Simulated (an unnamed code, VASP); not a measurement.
## One calculation of TiAl3, two programs

```
CELL_PARAMETERS angstrom
3.94834 0.00000 0.00000
0.00000 3.94834 0.00000
0.47380 0.00000 3.94834
ATOMIC_POSITIONS crystal
Ti 0.00000 0.00000 0.00000
Al 0.50000 0.50000 0.00000
Al 0.50000 0.00000 0.50000
Al 0.00000 0.50000 0.50000
```

Change from the starting cell: shear of c along a, cell held, atoms relaxed: +12.0 %.

Alike in both runs: task single point; functional PBEsol; k mesh 14 × 14 × 14; occupations gaussian, width 0.1 eV; no spin polarisation.

```csv
,VASP,unnamed code
version,VASP 6.6.1,unnamed code
potentials or method,"VASP PAW PBE potentials, release 64 (Ti_sv, Al)","scalar-relativistic, plane waves, PAW"
plane-wave cutoff (eV),520,420
valence electrons in the cell,21,21
```

The unnamed code gave:

| Item | Value |
| --- | --- |
| gap on the k mesh at the Fermi level (eV) | none |
| pressure (GPa) | 1.8 |
| traceless stress, the component that is largest in VASP (GPa) | -9.81 |

Q: Estimate VASP's values.

A: gap on the k mesh at the Fermi level (eV): none; pressure (GPa): 1.9; traceless stress, the component that is largest in VASP (GPa): -9.85.

VASP's potentials were made for PBE, not for PBEsol. A gap of «none» marks a metal or a gap that the smearing closes.

How long it took:

- unnamed code: 36 s of wall time on 1 thread of an Intel Xeon Platinum 8259CL (Skylake/Cascade Lake), started by `dft run input.yaml --threads 1 --pin off --max-ram 2560MiB --backend cpu --events-out ev --progress --plain --runs-dir out`.

Each run was timed once on a shared host, so it is rough. A time includes anything else that the run computed. The unnamed code was a development build. These times show the scale of the cost.
